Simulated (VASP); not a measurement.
# MgS (I4/mmm) in VASP: single point with r2SCAN

Aim: the single point of MgS with r2SCAN.

Program: VASP 6.6.1. These are calculated values, not measurements. Logs are shortened: lines on timing, memory, paths and dates and some standing lists are left out, and cuts for length are marked.

**1. The cell of the first run**

It takes space group I4/mmm (No. 139, tetragonal). Conventional cell: a = 3.673 Å, b = 3.673 Å, c = 5.250 Å, α = 90.00°, β = 90.00°, γ = 90.00°. Within 3.4 Å of Mg (site symmetry 4/mmm) lie 6 S at 2.60 to 2.63 Å. S (site symmetry 4/mmm) has 6 Mg at 2.60 to 2.63 Å within 3.4 Å.

**2. Single point, r2SCAN**

Input file POSCAR:

```
MgS
1.0
    3.6734772213      0.0000000000      0.0000000000
    0.0000000000      3.6734772213      0.0000000000
    0.0000000000      0.0000000000      5.2500930598
Mg S
2 2
Direct
    0.0000000000      0.0000000000      0.0000000000
    0.5000000000      0.5000000000      0.5000000000
    0.5000000000      0.5000000000      0.0000000000
    0.0000000000      0.0000000000      0.5000000000
```

Input file INCAR.step1:

```
PREC     = Accurate       # precision mode
ENCUT    = 660            # plane-wave cutoff, eV
ISMEAR   = 0              # smearing method
SIGMA    = 0.02           # smearing width, eV
LREAL    = F              # projectors in reciprocal space
LASPH    = T              # aspherical terms in the spheres
NELM     = 120            # most SCF steps
NBANDS   = 16             # bands
GGA      = PE             # functional
ALGO     = Normal         # electronic algorithm
EDIFF    = 1E-5           # SCF threshold, eV
LWAVE    = T              # write WAVECAR
LCHARG   = F              # write CHGCAR
GGA_COMPAT= F
```

Input file INCAR.step2:

```
PREC     = Accurate       # precision mode
ENCUT    = 660            # plane-wave cutoff, eV
EDIFF    = 1E-6           # SCF threshold, eV
ISMEAR   = 0              # smearing method
SIGMA    = 0.02           # smearing width, eV
LREAL    = F              # projectors in reciprocal space
LASPH    = T              # aspherical terms in the spheres
NELM     = 120            # most SCF steps
ALGO     = Normal         # electronic algorithm
ISIF     = 2              # what is computed and relaxed
LWAVE    = F              # write WAVECAR
LCHARG   = F              # write CHGCAR
METAGGA  = R2SCAN         # meta-GGA
LMIXTAU  = T            
NBANDS   = 16             # bands
ISTART   = 1            
GGA_COMPAT= F
```

Input file KPOINTS:

```
Automatic mesh
0
Gamma
  6 6 4
```

Potentials or basis: VASP PAW PBE potentials, release 64 (Mg, S).

Started as:

```sh
> cat potpaw_PBE.64/Mg/POTCAR potpaw_PBE.64/S/POTCAR > POTCAR
> cp INCAR.step1 INCAR
> mpirun -np 1 vasp_std > vasp.out
> cp INCAR.step2 INCAR
> mpirun -np 1 vasp_std > vasp.out
```

OUTCAR:

```text
PREC = Accurate
   ENCUT = 660
   EDIFF = 1E-6
   ISMEAR = 0
   LREAL = F
   LASPH = T
   NELM = 120
   ISIF = 2
   METAGGA = R2SCAN
   ISTART = 1

 ion  position               nearest neighbor table
   1  0.000  0.000  0.000-   3 2.60   3 2.60   3 2.60   3 2.60   4 2.63   4 2.63
   2  0.500  0.500  0.500-   4 2.60   4 2.60   4 2.60   4 2.60   3 2.63   3 2.63
   3  0.500  0.500  0.000-   1 2.60   1 2.60   1 2.60   1 2.60   2 2.63   2 2.63
   4  0.000  0.000  0.500-   2 2.60   2 2.60   2 2.60   2 2.60   1 2.63   1 2.63

  LATTYP: Found a simple tetragonal cell.
 ALAT       =     3.6734772213
 C/A-ratio  =     1.4291889519

  Lattice vectors:

 A1 = (   3.6734772213,   0.0000000000,   0.0000000000)
 A2 = (   0.0000000000,   3.6734772213,   0.0000000000)
 A3 = (   0.0000000000,   0.0000000000,   5.2500930598)

Analysis of symmetry for initial positions (statically):
=====================================================================
 Subroutine PRICEL returns following result:

  LATTYP: Found a body centered tetragonal cell.
 ALAT       =     3.6734772213
 C/A-ratio  =     1.4291889519

  Lattice vectors:

 A1 = (   1.8367386107,  -1.8367386106,  -2.6250465299)
 A2 = (  -1.8367386107,   1.8367386106,  -2.6250465299)
 A3 = (   1.8367386107,   1.8367386107,   2.6250465299)

   2 primitive cells build up your supercell.

 Routine SETGRP: Setting up the symmetry group for a
 simple tetragonal supercell.

 Subroutine GETGRP returns: Found 16 space group operations
 (whereof 16 operations were pure point group operations)
 out of a pool of 16 trial point group operations.

The static configuration has the point symmetry D_4h.

Analysis of symmetry for dynamics (positions and initial velocities):
=====================================================================
 Subroutine PRICEL returns following result:

  LATTYP: Found a body centered tetragonal cell.
 ALAT       =     3.6734772213
 C/A-ratio  =     1.4291889519

  Lattice vectors:

 A1 = (   1.8367386107,  -1.8367386106,  -2.6250465299)
 A2 = (  -1.8367386107,   1.8367386106,  -2.6250465299)
 A3 = (   1.8367386107,   1.8367386107,   2.6250465299)

   2 primitive cells build up your supercell.

 Routine SETGRP: Setting up the symmetry group for a
 simple tetragonal supercell.

 Subroutine GETGRP returns: Found 16 space group operations
 (whereof 16 operations were pure point group operations)
 out of a pool of 16 trial point group operations.

The dynamic configuration has the point symmetry D_4h.

 Subroutine INISYM returns: Found 16 space group operations
 (whereof 16 operations are pure point group operations),
 and found     2 'primitive' translations

----------------------------------------------------------------------------------------

                                     Primitive cell

  volume of cell :      35.4235

  direct lattice vectors                    reciprocal lattice vectors
     1.836738611 -1.836738611 -2.625046530     0.272221642  0.000000000 -0.190472814
    -1.836738611  1.836738611 -2.625046530    -0.000000000  0.272221642 -0.190472814
     1.836738611  1.836738611  2.625046530     0.272221642  0.272221642  0.000000000

  length of vectors
     3.692978030  3.692978030  3.692978030     0.332241652  0.332241652  0.384979538

  position of ions in fractional coordinates (direct lattice)
     0.000000000  0.000000000  0.000000000
     0.500000000  0.500000000  0.000000000

  ion indices of the primitive-cell ions
   primitive index   ion index
                 1           1
                 2           4

----------------------------------------------------------------------------------------

 KPOINTS: Automatic mesh

Automatic generation of k-mesh.
 Grid dimensions read from file:
 generate k-points for:    6    6    4

 Generating k-lattice:

  Cartesian coordinates                     Fractional coordinates (reciprocal lattice)
     0.045370274  0.000000000  0.000000000     0.166666667  0.000000000  0.000000000
     0.000000000  0.045370274  0.000000000     0.000000000  0.166666667  0.000000000
     0.000000000  0.000000000  0.047618204     0.000000000  0.000000000  0.250000000

  Length of vectors
     0.045370274  0.045370274  0.047618204

  Shift w.r.t. Gamma in fractional coordinates (k-lattice)
     0.000000000  0.000000000  0.000000000

 Subroutine IBZKPT returns following result:
 ===========================================

 Found     30 irreducible k-points:

 Following reciprocal coordinates:
            Coordinates               Weight
  0.000000  0.000000  0.000000      1.000000
  0.166667  0.000000  0.000000      4.000000
  0.333333  0.000000  0.000000      4.000000
  0.500000  0.000000  0.000000      2.000000
  0.166667  0.166667  0.000000      4.000000
  0.333333  0.166667  0.000000      8.000000
[... 16 lines left out ...]
  0.333333  0.000000  0.500000      4.000000
  0.500000  0.000000  0.500000      2.000000
 [... further k-points ...]
   k-points           NKPTS =     30   k-points in BZ     NKDIM =     30   number of bands    NBANDS=     16
   number of dos      NEDOS =    301   number of ions     NIONS =      4
   total plane-waves  NPLWV =  49152
   dimension x,y,z NGX =    32 NGY =   32 NGZ =   48
   dimension x,y,z NGXF=    64 NGYF=   64 NGZF=   96
   ions per type =               2   2
   NGX,Y,Z   is equivalent  to a cutoff of  14.48, 14.48, 15.20 a.u.
   NGXF,Y,Z  is equivalent  to a cutoff of  28.96, 28.96, 30.40 a.u.
 SYSTEM =  unknown system
   PREC   = accura    normal or accurate (medium, high low for compatibility)
   ISTART =      1    job   : 0-new  1-cont  2-samecut
   ICHARG =      0    charge: 1-file 2-atom 10-const
   ISPIN  =      1    spin polarized calculation?
   LNONCOLLINEAR =      F non collinear calculations
   LSORBIT =      F    spin-orbit coupling
   LASPH  =      T    aspherical Exc in radial PAW
   ENCUT  =  660.0 eV  48.51 Ry    6.96 a.u.   7.69  7.69 11.00*2*pi/ulx,y,z
   NELM   =    120;   NELMIN=  2; NELMDL=  0     # of ELM steps
   EDIFF  = 0.1E-05   stopping-criterion for ELM
   LREAL  =      F    real-space projection
   EDIFFG = 0.1E-04   stopping-criterion for IOM
   NSW    =      0    number of steps for IOM
   IBRION =     -1    ionic relax: 0-MD 1-quasi-New 2-CG
   NFREE  =      0    steps in history (QN), initial steepest desc. (CG)
   ISIF   =      2    stress and relaxation
   ISYM   =      2    0-nonsym 1-usesym 2-fastsym
   POTIM  = 0.5000    time-step for ionic-motion
   TEBEG  =    0.0;   TEEND  =   0.0 temperature during run
   PSTRESS=    0.0 pullay stress
   NELECT =      16.0000    total number of electrons
   NUPDOWN=      -1.0000    fix difference up-down
   EMIN   =  10.00;   EMAX   =-10.00  energy-range for DOS
   EFERMI =   0.00;   METHOD = LEGACY
   ISMEAR =     0;   SIGMA  =   0.02  broadening in eV -4-tet -1-fermi 0-gaus
   EFERMI_NEDOS =   21; number of points for ismear=-14 and -15
   IALGO  =     38    algorithm
   IMIX   =      4    mixing-type and parameters
     AMIX     =   0.40;   BMIX     =  1.00
     AMIX_MAG =   1.60;   BMIX_MAG =  1.00
  volume/ion in A,a.u.               =      17.71       119.52
  Fermi-wavevector in a.u.,A,eV,Ry     =   0.996952  1.883966 13.523012  0.993913
  Thomas-Fermi vector in A             =   2.129075
   LORBIT       =      0    0 simple, 1 ext, 2 COOP (PROOUT), +10 PAW based schemes
   METAGGA = R2SCAN    functional components
   LHFCALC =     F    Hartree Fock is set to
   AEXX    =    0.0000 exact exchange contribution
   IVDW    =     0    specifies the selected vdW correction
   LEPSILON=     F    determine dielectric tensor
   LRPA    =     F    only Hartree local field effects (RPA)
 non-spin polarized calculation
 Gauss-broadening in eV      SIGMA  =   0.02
  energy-cutoff  :      660.00
  volume of cell :       70.85
 maximum number of plane-waves:      2744
 NGX is ok and might be reduce to    32

 number of electron      16.0000002 magnetization

 Free energy of the ion-electron system (eV)
  ---------------------------------------------------
  ext. energy  EPLUGINS =         0.00000000
  ---------------------------------------------------
  free energy    TOTEN  =       -31.01817420 eV

  energy without entropy =      -31.01817420  energy(sigma->0) =      -31.01817420

 E-fermi :   3.6164     XC(G=0): -10.0640

 val. band max:        3.4717003039   @ k =   0.0000   0.0000   0.0000
 cond. band min:       6.8436760477   @ k =   0.5000   0.5000   0.0000
 fundamental gap:      3.3719757438
 Fermi energy:         3.6163631691

 k-point     1 :       0.0000    0.0000    0.0000
  band No.  band energies     occupation
      1      -9.7078      2.00000
      2      -8.0371      2.00000
      3      -0.8052      2.00000
      4       1.7584      2.00000
      5       1.7584      2.00000
      6       3.4265      2.00000
[... 8 lines left out ...]
     15      14.3009      0.00000
     16      14.4488      0.00000

 k-point     2 :       0.1667    0.0000    0.0000
  band No.  band energies     occupation
      1      -9.5246      2.00000
      2      -8.0192      2.00000
      3      -0.5733      2.00000
      4       0.8797      2.00000
      5       1.9065      2.00000
      6       2.3559      2.00000
[... 8 lines left out ...]
     15      13.2789      0.00000
     16      14.1897      0.00000

 k-point     3 :       0.3333    0.0000    0.0000
  band No.  band energies     occupation
      1      -9.0379      2.00000
      2      -8.0892      2.00000
      3      -0.2053      2.00000
      4       0.0970      2.00000
      5       0.7193      2.00000
      6       2.2533      2.00000
[... 8 lines left out ...]
     15      13.0264      0.00000
     16      13.2217      0.00000

 k-point     4 :       0.5000    0.0000    0.0000
  band No.  band energies     occupation
      1      -8.4571      2.00000
      2      -8.4571      2.00000
      3      -0.2895      2.00000
      4      -0.2895      2.00000
      5       1.1119      2.00000
      6       1.1119      2.00000
[... 8 lines left out ...]
     15      12.0548      0.00000
     16      12.0548      0.00000
[... 324 lines left out ...]
 k-point    22 :       0.1667    0.0000    0.5000
  band No.  band energies     occupation
      1      -8.8435      2.00000
      2      -8.8435      2.00000
      3       0.3153      2.00000
      4       0.3153      2.00000
      5       2.4264      2.00000
      6       2.4264      2.00000
[... 8 lines left out ...]
     15      12.9899      0.00000
     16      12.9899      0.00000

 k-point    23 :       0.3333    0.0000    0.5000
  band No.  band energies     occupation
      1      -8.5543      2.00000
      2      -8.5543      2.00000
      3      -0.8615      2.00000
      4      -0.8615      2.00000
      5       2.6429      2.00000
      6       2.6429      2.00000
[... 8 lines left out ...]
     15      13.9460      0.00000
     16      13.9460      0.00000

 k-point    24 :       0.5000    0.0000    0.5000
  band No.  band energies     occupation
      1      -8.3903      2.00000
      2      -8.3903      2.00000
      3      -1.4035      2.00000
      4      -1.4035      2.00000
      5       2.8128      2.00000
      6       2.8128      2.00000
[... 8 lines left out ...]
     15      14.6090      0.00000
     16      14.6090      0.00000

 [... further k-points ...]

------------------------ aborting loop because EDIFF is reached ----------------------------------------

  FORCE on cell =-STRESS in cart. coord.  units (eV):
  Direction    XX          YY          ZZ          XY          YZ          ZX
  --------------------------------------------------------------------------------------
  -------------------------------------------------------------------------------------
  Total       -0.2321113     -0.2321113     -0.7140228      0.0000000      0.0000000      0.0000000
  in kB       -5.2491041     -5.2491041    -16.1473395      0.0000000      0.0000000      0.0000000
  external PRESSURE =      -8.8818492 kB  Pullay stress =       0.0000000 kB

 VOLUME and BASIS-vectors are now :
 -----------------------------------------------------------------------------
  energy-cutoff  :      660.00
  volume of cell :       70.85
      direct lattice vectors                 reciprocal lattice vectors
     3.673477221  0.000000000  0.000000000     0.272221642  0.000000000  0.000000000
     0.000000000  3.673477221  0.000000000     0.000000000  0.272221642  0.000000000
     0.000000000  0.000000000  5.250093060     0.000000000  0.000000000  0.190472814

 POSITION                                       TOTAL-FORCE (eV/Angst)
 -----------------------------------------------------------------------------------
      0.00000      0.00000      0.00000        -0.000000      0.000000     -0.000000
      1.83674      1.83674      2.62505        -0.000000     -0.000000     -0.000000
      1.83674      1.83674      0.00000         0.000000      0.000000      0.000000
      0.00000      0.00000      2.62505        -0.000000      0.000000     -0.000000
 -----------------------------------------------------------------------------------
    total drift:                                0.000000     -0.000000     -0.000000

  FREE ENERGIE OF THE ION-ELECTRON SYSTEM (eV)
  ---------------------------------------------------
  free  energy   TOTEN  =       -31.0181741978 eV

  energy  without entropy=      -31.0181741978  energy(sigma->0) =      -31.01817420
```

It took 2.7 min on 1 thread of Intel Xeon (Emerald Rapids), shared host; peak memory 0.24 GiB.

What came out:

```
Free energy            : -31.0182 eV
Pressure               : -0.9 GPa
Band gap on the k mesh : 3.37 eV
```

Levels at points of the mesh, in eV from the valence-band top:
```tsv
k point	band 5	band 6	band 7	band 8	band 9	band 10	band 11	band 12
(0.00, 0.00, 0.00)	-1.71	-0.05	-0.05	0.00	3.43	4.54	4.94	8.43
(0.50, 0.00, 0.00)	-2.36	-2.36	-0.66	-0.66	6.33	6.33	8.36	8.36
(0.50, 0.50, 0.00)	-1.81	-1.81	-1.71	-1.71	3.37	3.37	4.90	4.90
(0.00, 0.00, 0.50)	-1.00	-1.00	-1.00	-1.00	5.64	5.64	6.17	6.17
(0.50, 0.00, 0.50)	-0.66	-0.66	-0.63	-0.63	5.18	5.18	7.41	7.41
(0.50, 0.50, 0.50)	-3.30	-3.30	-2.31	-2.31	5.79	5.79	8.53	8.53
```

Caveat: the PAW data sets were made with another functional, which shifts forces and pressure a little.
